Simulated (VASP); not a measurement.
## MoSe2: relaxation of the atoms with PBE

Crystal: MoSe2.

```
Mo Se
1.0
     9.74432    5.62588    0.00000
    -9.74432    5.62588    0.00000
     0.00000    0.00000   12.74326
Mo Se
24 48
Direct
  0.00000 0.16667 0.75000
  0.16667 0.00000 0.75000
  0.33333 0.33333 0.75000
  0.00000 0.33333 0.25000
  0.16667 0.16667 0.25000
  0.33333 0.00000 0.25000
  0.00000 0.66667 0.75000
  0.16667 0.50000 0.75000
  0.33333 0.83333 0.75000
  0.00000 0.83333 0.25000
  0.16667 0.66667 0.25000
  0.33333 0.50000 0.25000
  0.50000 0.16667 0.75000
  0.66667 0.00000 0.75000
  0.83333 0.33333 0.75000
  0.50000 0.33333 0.25000
  0.66667 0.16667 0.25000
  0.83333 0.00000 0.25000
  0.50000 0.66667 0.75000
  0.66667 0.50000 0.75000
  0.83333 0.83333 0.75000
  0.50000 0.83333 0.25000
  0.66667 0.66667 0.25000
  0.83333 0.50000 0.25000
  0.00000 0.33333 0.88006
  0.16667 0.16667 0.88006
  0.33333 0.00000 0.88006
  0.00000 0.16667 0.38006
  0.16667 0.00000 0.38006
  0.33333 0.33333 0.38006
  0.00000 0.33333 0.61994
  0.16667 0.16667 0.61994
  0.33333 0.00000 0.61994
  0.00000 0.16667 0.11994
  0.16667 0.00000 0.11994
  0.33333 0.33333 0.11994
  0.00000 0.83333 0.88006
  0.16667 0.66667 0.88006
  0.33333 0.50000 0.88006
  0.00000 0.66667 0.38006
  0.16667 0.50000 0.38006
  0.33333 0.83333 0.38006
  0.00000 0.83333 0.61994
  0.16667 0.66667 0.61994
  0.33333 0.50000 0.61994
  0.00000 0.66667 0.11994
  0.16667 0.50000 0.11994
  0.33333 0.83333 0.11994
  0.50000 0.33333 0.88006
  0.66667 0.16667 0.88006
  0.83333 0.00000 0.88006
  0.50000 0.16667 0.38006
  0.66667 0.00000 0.38006
  0.83333 0.33333 0.38006
  0.50000 0.33333 0.61994
  0.66667 0.16667 0.61994
  0.83333 0.00000 0.61994
  0.50000 0.16667 0.11994
  0.66667 0.00000 0.11994
  0.83333 0.33333 0.11994
  0.50000 0.83333 0.88006
  0.66667 0.66667 0.88006
  0.83333 0.50000 0.88006
  0.50000 0.66667 0.38006
  0.66667 0.50000 0.38006
  0.83333 0.83333 0.38006
  0.50000 0.83333 0.61994
  0.66667 0.66667 0.61994
  0.83333 0.50000 0.61994
  0.50000 0.66667 0.11994
  0.66667 0.50000 0.11994
  0.83333 0.83333 0.11994
```

* Program: VASP 6.6.1
* Task: relaxation of the atoms
* Functional: PBE
* Potentials or basis: VASP PAW PBE potentials, release 64 (Mo_sv, Se)
* Cutoff: 450 eV
* k mesh: 1 × 1 × 1, shifted
* Occupations: fermi-dirac, width 0.01 eV
* Spin: no spin polarisation
* Dipole correction: no
* Further INCAR settings: LREAL = Auto; ALGO = Normal; EDIFF = 1e-07; IBRION = 2; EDIFFG = -0.01; NSW = 80

```yaml
Energy_gained_by_relaxing: 4.3 meV/atom
Ionic_steps: 3
Pressure_after_relaxing: 5.3 GPa
Band_gap_on_the_k_mesh: 1.55 eV
```

Forces on the atoms (eV/Å):
```
Mo   0.000  0.000  0.000
Mo   0.000  0.000  0.000
Mo   0.000  0.000  0.000
Mo   0.000  0.000  0.000
Mo   0.000  0.000  0.000
Mo   0.000  0.000  0.000
Mo   0.000  0.000  0.000
Mo   0.000  0.000  0.000
Mo   0.000  0.000  0.000
Mo   0.000  0.000  0.000
Mo   0.000  0.000  0.000
Mo   0.000  0.000  0.000
Mo   0.000  0.000  0.000
Mo   0.000  0.000  0.000
Mo   0.000  0.000  0.000
Mo   0.000  0.000  0.000
Mo   0.000  0.000  0.000
Mo   0.000  0.000  0.000
Mo   0.000  0.000  0.000
Mo   0.000  0.000  0.000
Mo   0.000  0.000  0.000
Mo   0.000  0.000  0.000
Mo   0.000  0.000  0.000
Mo   0.000  0.000  0.000
Se   0.000  0.000 -0.002
Se   0.000  0.000 -0.002
Se   0.000  0.000 -0.002
Se   0.000  0.000 -0.002
Se   0.000  0.000 -0.002
Se   0.000  0.000 -0.002
Se   0.000  0.000  0.002
Se   0.000  0.000  0.002
Se   0.000  0.000  0.002
Se   0.000  0.000  0.002
Se   0.000  0.000  0.002
Se   0.000  0.000  0.002
Se   0.000  0.000 -0.002
Se   0.000  0.000 -0.002
Se   0.000  0.000 -0.002
Se   0.000  0.000 -0.002
Se   0.000  0.000 -0.002
Se   0.000  0.000 -0.002
Se   0.000  0.000  0.002
Se   0.000  0.000  0.002
Se   0.000  0.000  0.002
Se   0.000  0.000  0.002
Se   0.000  0.000  0.002
Se   0.000  0.000  0.002
Se   0.000  0.000 -0.002
Se   0.000  0.000 -0.002
Se   0.000  0.000 -0.002
Se   0.000  0.000 -0.002
Se   0.000  0.000 -0.002
Se   0.000  0.000 -0.002
Se   0.000  0.000  0.002
Se   0.000  0.000  0.002
Se   0.000  0.000  0.002
Se   0.000  0.000  0.002
Se   0.000  0.000  0.002
Se   0.000  0.000  0.002
Se   0.000  0.000 -0.002
Se   0.000  0.000 -0.002
Se   0.000  0.000 -0.002
Se   0.000  0.000 -0.002
Se   0.000  0.000 -0.002
Se   0.000  0.000 -0.002
Se   0.000  0.000  0.002
Se   0.000  0.000  0.002
Se   0.000  0.000  0.002
Se   0.000  0.000  0.002
Se   0.000  0.000  0.002
Se   0.000  0.000  0.002
```

Stress tensor (GPa, compression positive):
```
5.87 0.00 0.00
0.00 5.87 0.00
0.00 0.00 4.24
```

Step by step:
| step | energy change (eV) | largest force (eV/Å) | pressure (GPa) |
| --- | --- | --- | --- |
| 1 | 0.0000 | 0.4856 | 7.65 |
| 2 | -0.3050 | 0.0632 | 5.64 |
| 3 | -0.3102 | 0.0021 | 5.33 |

Final structure:
```cif
data_structure
_symmetry_space_group_name_H-M 'P 1'
_symmetry_Int_Tables_number 1
_cell_length_a 11.2518
_cell_length_b 11.2518
_cell_length_c 12.7433
_cell_angle_alpha 90.000
_cell_angle_beta 90.000
_cell_angle_gamma 120.000
_cell_volume 1397.18
loop_
_atom_site_label
_atom_site_type_symbol
_atom_site_fract_x
_atom_site_fract_y
_atom_site_fract_z
_atom_site_occupancy
Mo1 Mo 0.00000 0.16667 0.75000 1
Mo2 Mo 0.16667 0.00000 0.75000 1
Mo3 Mo 0.33333 0.33333 0.75000 1
Mo4 Mo 0.00000 0.33333 0.25000 1
Mo5 Mo 0.16667 0.16667 0.25000 1
Mo6 Mo 0.33333 0.00000 0.25000 1
Mo7 Mo 0.00000 0.66667 0.75000 1
Mo8 Mo 0.16667 0.50000 0.75000 1
Mo9 Mo 0.33333 0.83333 0.75000 1
Mo10 Mo 0.00000 0.83333 0.25000 1
Mo11 Mo 0.16667 0.66667 0.25000 1
Mo12 Mo 0.33333 0.50000 0.25000 1
Mo13 Mo 0.50000 0.16667 0.75000 1
Mo14 Mo 0.66667 0.00000 0.75000 1
Mo15 Mo 0.83333 0.33333 0.75000 1
Mo16 Mo 0.50000 0.33333 0.25000 1
Mo17 Mo 0.66667 0.16667 0.25000 1
Mo18 Mo 0.83333 0.00000 0.25000 1
Mo19 Mo 0.50000 0.66667 0.75000 1
Mo20 Mo 0.66667 0.50000 0.75000 1
Mo21 Mo 0.83333 0.83333 0.75000 1
Mo22 Mo 0.50000 0.83333 0.25000 1
Mo23 Mo 0.66667 0.66667 0.25000 1
Mo24 Mo 0.83333 0.50000 0.25000 1
Se1 Se 0.00000 0.33333 0.88218 1
Se2 Se 0.16667 0.16667 0.88218 1
Se3 Se 0.33333 0.00000 0.88218 1
Se4 Se 0.00000 0.16667 0.38218 1
Se5 Se 0.16667 0.00000 0.38218 1
Se6 Se 0.33333 0.33333 0.38218 1
Se7 Se 0.00000 0.33333 0.61782 1
Se8 Se 0.16667 0.16667 0.61782 1
Se9 Se 0.33333 0.00000 0.61782 1
Se10 Se 0.00000 0.16667 0.11782 1
Se11 Se 0.16667 0.00000 0.11782 1
Se12 Se 0.33333 0.33333 0.11782 1
Se13 Se 0.00000 0.83333 0.88218 1
Se14 Se 0.16667 0.66667 0.88218 1
Se15 Se 0.33333 0.50000 0.88218 1
Se16 Se 0.00000 0.66667 0.38218 1
Se17 Se 0.16667 0.50000 0.38218 1
Se18 Se 0.33333 0.83333 0.38218 1
Se19 Se 0.00000 0.83333 0.61782 1
Se20 Se 0.16667 0.66667 0.61782 1
Se21 Se 0.33333 0.50000 0.61782 1
Se22 Se 0.00000 0.66667 0.11782 1
Se23 Se 0.16667 0.50000 0.11782 1
Se24 Se 0.33333 0.83333 0.11782 1
Se25 Se 0.50000 0.33333 0.88218 1
Se26 Se 0.66667 0.16667 0.88218 1
Se27 Se 0.83333 0.00000 0.88218 1
Se28 Se 0.50000 0.16667 0.38218 1
Se29 Se 0.66667 0.00000 0.38218 1
Se30 Se 0.83333 0.33333 0.38218 1
Se31 Se 0.50000 0.33333 0.61782 1
Se32 Se 0.66667 0.16667 0.61782 1
Se33 Se 0.83333 0.00000 0.61782 1
Se34 Se 0.50000 0.16667 0.11782 1
Se35 Se 0.66667 0.00000 0.11782 1
Se36 Se 0.83333 0.33333 0.11782 1
Se37 Se 0.50000 0.83333 0.88218 1
Se38 Se 0.66667 0.66667 0.88218 1
Se39 Se 0.83333 0.50000 0.88218 1
Se40 Se 0.50000 0.66667 0.38218 1
Se41 Se 0.66667 0.50000 0.38218 1
Se42 Se 0.83333 0.83333 0.38218 1
Se43 Se 0.50000 0.83333 0.61782 1
Se44 Se 0.66667 0.66667 0.61782 1
Se45 Se 0.83333 0.50000 0.61782 1
Se46 Se 0.50000 0.66667 0.11782 1
Se47 Se 0.66667 0.50000 0.11782 1
Se48 Se 0.83333 0.83333 0.11782 1
```

Levels at points of the mesh, in eV from the valence-band top:
```tsv
k point	band 308	band 309	band 310	band 311	band 312	band 313	band 314	band 315	band 316	band 317
(0.25, 0.25, 0.25)	-0.27	-0.16	-0.16	-0.12	0.00	1.55	1.55	1.64	1.64	1.80
```

Run time: 8.3 min on 8 MPI ranks on AMD EPYC 7R13 Processor (Zen 3), with other jobs on the host, peak memory 0.33 GiB a rank.

Caveat: the k points lie up to 0.64 Å⁻¹ apart; a shifted mesh leaves out Γ, where band edges can lie; this functional lacks dispersion, which binds layers or chains, so the pressure and a relaxed spacing across them are unreliable. A k mesh can miss the band edges.
